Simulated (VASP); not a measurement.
# AcC (P4_2/mmc) in VASP: notebook, part 2 of 2

VASP 6.6.1.

## Step 3: Single point, PBEsol

This run uses another cell than the first one, of 26.44 Å³/atom.

The input, INCAR:

```
  PREC = Accurate
  ENCUT = 520
  EDIFF = 1E-7
  ISMEAR = 0
  SIGMA = 0.05
  LREAL = False
  LASPH = True
  NELM = 100
  ALGO = Normal
  ISIF = 2
  LWAVE = False
  LCHARG = False
  GGA = PS
  NBANDS = 23
```

The input, KPOINTS:

```
Automatic mesh
0
Gamma
  8 8 6
```

The input, POSCAR:

```
AcC
1.0
    3.9581624463      0.0000000000      0.0000000000
    0.0000000000      3.9581624463      0.0000000000
    0.0000000000      0.0000000000      6.7507587017
Ac C
2 2
Direct
    0.0000000000      0.5000000000      0.0000000000
    0.5000000000      0.0000000000      0.5000000000
    0.0000000000      0.0000000000      0.2500000000
    0.0000000000      0.0000000000      0.7500000000
```

Potentials or basis: VASP PAW PBE potentials, release 64 (Ac, C).

Run with:

```console
> cat potpaw_PBE.64/Ac/POTCAR potpaw_PBE.64/C/POTCAR > POTCAR
> mpirun -np 1 vasp_std > vasp.out
```

OUTCAR:

```text
PREC = Accurate
   ENCUT = 520
   EDIFF = 1E-7
   ISMEAR = 0
   LREAL = False
   LASPH = True
   NELM = 100
   ISIF = 2
   GGA = PS

 ion  position               nearest neighbor table
   1  0.000  0.500  0.000-   3 2.60   4 2.60   3 2.60   4 2.60
   2  0.500  0.000  0.500-   3 2.60   4 2.60   3 2.60   4 2.60
   3  0.000  0.000  0.250-   1 2.60   2 2.60   1 2.60   2 2.60
   4  0.000  0.000  0.750-   1 2.60   2 2.60   1 2.60   2 2.60

  LATTYP: Found a simple tetragonal cell.
 ALAT       =     3.9581624463
 C/A-ratio  =     1.7055284601

  Lattice vectors:

 A1 = (   3.9581624463,   0.0000000000,   0.0000000000)
 A2 = (   0.0000000000,   3.9581624463,   0.0000000000)
 A3 = (   0.0000000000,   0.0000000000,   6.7507587017)

Analysis of symmetry for initial positions (statically):
=====================================================================
 Subroutine PRICEL returns:
 Original cell was already a primitive cell.

 Routine SETGRP: Setting up the symmetry group for a
 simple tetragonal supercell.

 Subroutine GETGRP returns: Found 16 space group operations
 (whereof  8 operations were pure point group operations)
 out of a pool of 16 trial point group operations.

The static configuration has the point symmetry D_2h.
 The point group associated with its full space group is D_4h.

Analysis of symmetry for dynamics (positions and initial velocities):
=====================================================================
 Subroutine PRICEL returns:
 Original cell was already a primitive cell.

 Routine SETGRP: Setting up the symmetry group for a
 simple tetragonal supercell.

 Subroutine GETGRP returns: Found 16 space group operations
[... 121 lines left out ...]
   EMIN   =  10.00;   EMAX   =-10.00  energy-range for DOS
   EFERMI =   0.00;   METHOD = LEGACY
   ISMEAR =     0;   SIGMA  =   0.05  broadening in eV -4-tet -1-fermi 0-gaus
   EFERMI_NEDOS =   21; number of points for ismear=-14 and -15
   IALGO  =     38    algorithm
   IMIX   =      4    mixing-type and parameters
     AMIX     =   0.40;   BMIX     =  1.00
     AMIX_MAG =   1.60;   BMIX_MAG =  1.00
  volume/ion in A,a.u.               =      26.44       178.43
  Fermi-wavevector in a.u.,A,eV,Ry     =   1.075644  2.032673 15.742083  1.157010
  Thomas-Fermi vector in A             =   2.211506
   LORBIT       =      0    0 simple, 1 ext, 2 COOP (PROOUT), +10 PAW based schemes
   GGA     = PS    functional components
   LHFCALC =     F    Hartree Fock is set to
   AEXX    =    0.0000 exact exchange contribution
   IVDW    =     0    specifies the selected vdW correction
   LEPSILON=     F    determine dielectric tensor
   LRPA    =     F    only Hartree local field effects (RPA)
 non-spin polarized calculation
 Gauss-broadening in eV      SIGMA  =   0.05
  energy-cutoff  :      520.00
  volume of cell :      105.76
 maximum number of plane-waves:      2893
 NGX is ok and might be reduce to    30
   NGX = 15   NGY = 15   NGZ = 25

 number of electron      29.9999998 magnetization

 Free energy of the ion-electron system (eV)
  ---------------------------------------------------
  ext. energy  EPLUGINS =         0.00000000
  ---------------------------------------------------
  free energy    TOTEN  =       -24.12973158 eV

  energy without entropy =      -24.12379392  energy(sigma->0) =      -24.12676275

 E-fermi :   4.8936     XC(G=0):  -9.6819

 val. band max:        4.8915626010   @ k =   0.3750   0.0000   0.1667
 cond. band min:       4.8985598164   @ k =   0.5000   0.0000   0.1667
 fundamental gap:      0.0069972154
 Fermi energy:         4.8935546553

 k-point     1 :       0.0000    0.0000    0.0000
  band No.  band energies     occupation
      1     -29.2363      2.00000
      2     -29.1893      2.00000
      3     -10.1007      2.00000
      4      -8.9914      2.00000
      5      -8.9914      2.00000
      6      -8.8037      2.00000
[... 613 lines left out ...]
     22       9.5619      0.00000
     23       9.8934      0.00000

 [... further k-points ...]

------------------------ aborting loop because EDIFF is reached ----------------------------------------

  FORCE on cell =-STRESS in cart. coord.  units (eV):
  Direction    XX          YY          ZZ          XY          YZ          ZX
  --------------------------------------------------------------------------------------
  -------------------------------------------------------------------------------------
  Total        0.0379506      0.0379506      0.0452259      0.0000000      0.0000000      0.0000000
  in kB        0.5748968      0.5748968      0.6851065      0.0000000      0.0000000      0.0000000
  external PRESSURE =       0.6116334 kB  Pullay stress =       0.0000000 kB

 VOLUME and BASIS-vectors are now :
 -----------------------------------------------------------------------------
  energy-cutoff  :      520.00
  volume of cell :      105.76
      direct lattice vectors                 reciprocal lattice vectors
     3.958162446  0.000000000  0.000000000     0.252642486  0.000000000  0.000000000
     0.000000000  3.958162446  0.000000000     0.000000000  0.252642486  0.000000000
     0.000000000  0.000000000  6.750758702     0.000000000  0.000000000  0.148131498

 POSITION                                       TOTAL-FORCE (eV/Angst)
 -----------------------------------------------------------------------------------
      0.00000      1.97908      0.00000        -0.000000     -0.000000      0.000000
      1.97908      0.00000      3.37538        -0.000000     -0.000000      0.000000
      0.00000      0.00000      1.68769         0.000000      0.000000     -0.000000
      0.00000      0.00000      5.06307        -0.000000      0.000000      0.000000
 -----------------------------------------------------------------------------------
    total drift:                                0.000000      0.000000     -0.000000

  FREE ENERGIE OF THE ION-ELECTRON SYSTEM (eV)
  ---------------------------------------------------
  free  energy   TOTEN  =       -24.1297315761 eV

  energy  without entropy=      -24.1237939205  energy(sigma->0) =      -24.12676275
```

OSZICAR:

```text
N       E                     dE             d eps       ncg     rms          rms(c)
DAV:   1     0.310922470935E+03    0.31092E+03   -0.11577E+04  2760   0.117E+03
DAV:   2     0.179289653670E+02   -0.29299E+03   -0.28474E+03  3160   0.340E+02
DAV:   3    -0.258516082205E+02   -0.43781E+02   -0.42100E+02  5064   0.121E+02
DAV:   4    -0.287858752247E+02   -0.29343E+01   -0.28813E+01  4482   0.306E+01
DAV:   5    -0.289271555360E+02   -0.14128E+00   -0.14114E+00  4743   0.597E+00    0.255E+01
DAV:   6    -0.243167572908E+02    0.46104E+01   -0.21172E+01  3819   0.182E+01    0.169E+01
DAV:   7    -0.242057664874E+02    0.11099E+00   -0.24404E+00  3885   0.825E+00    0.100E+01
DAV:   8    -0.241381086240E+02    0.67658E-01   -0.35264E-01  3589   0.319E+00    0.155E+00
DAV:   9    -0.241303089517E+02    0.77997E-02   -0.36848E-02  4613   0.112E+00    0.316E-01
DAV:  10    -0.241298440265E+02    0.46493E-03   -0.50173E-03  4333   0.431E-01    0.697E-02
DAV:  11    -0.241297366322E+02    0.10739E-03   -0.71633E-04  4005   0.139E-01    0.505E-02
DAV:  12    -0.241297310533E+02    0.55789E-05   -0.81930E-05  3898   0.509E-02    0.150E-02
DAV:  13    -0.241297318325E+02   -0.77912E-06   -0.78462E-06  4898   0.173E-02    0.564E-03
DAV:  14    -0.241297316547E+02    0.17774E-06   -0.46754E-07  3491   0.411E-03    0.181E-03
DAV:  15    -0.241297315761E+02    0.78579E-07   -0.17229E-07  2654   0.299E-03
   1 F= -.24129732E+02 E0= -.24126763E+02  d E =-.593766E-02
```

stdout:

```text
POSCAR found type information on POSCAR AcC
 POSCAR found :  2 types and       4 ions
 scaLAPACK will be used
 -----------------------------------------------------------------------------
|                                                                             |
|                                                                             |
|     You enforced a specific xc type in the INCAR file but a different       |
|     I HOPE YOU KNOW WHAT YOU ARE DOING!                                     |
|                                                                             |
 -----------------------------------------------------------------------------

 LDA part: xc-table for (Slater+PW92), standard interpolation
 POSCAR, INCAR and KPOINTS ok, starting setup
 FFT: planning ... GRIDC
 FFT: planning ... GRID_SOFT
 FFT: planning ... GRID
 WAVECAR not read
 entering main loop
```

Wall time 86 s (1 thread of Intel Xeon 6975P-C (Granite Rapids), shared host); peak memory 0.31 GiB.

Results:

```
Free energy            : -24.1297 eV
Pressure               : 0.1 GPa
Band gap on the k mesh : zero (bands 15 and 16 overlap by 0.88 eV)
```

Levels at points of the mesh, in eV from the Fermi level:
```
           k point  band 13  band 14  band 15  band 16  band 17  band 18
(0.00, 0.00, 0.00)    -1.51    -1.33     0.05     0.25     0.40     0.40
(0.50, 0.00, 0.00)    -1.17    -0.74    -0.21    -0.18     0.26     2.77
(0.50, 0.50, 0.00)    -0.80    -0.06     0.27     0.27     0.87     3.01
(0.00, 0.00, 0.50)    -1.29    -1.29    -0.47    -0.47     0.12     0.12
(0.50, 0.00, 0.50)    -1.54    -0.12     0.30     0.47     0.47     3.00
(0.50, 0.50, 0.50)    -1.51    -1.51     0.25     0.25     1.21     1.21
```

Caveat: the PAW data sets were made with another functional, which shifts forces and pressure a little; spin-orbit coupling is left out, which moves the levels of the heavy elements.

The gap in the log of VASP goes by the Fermi energy; the results here count the filled bands.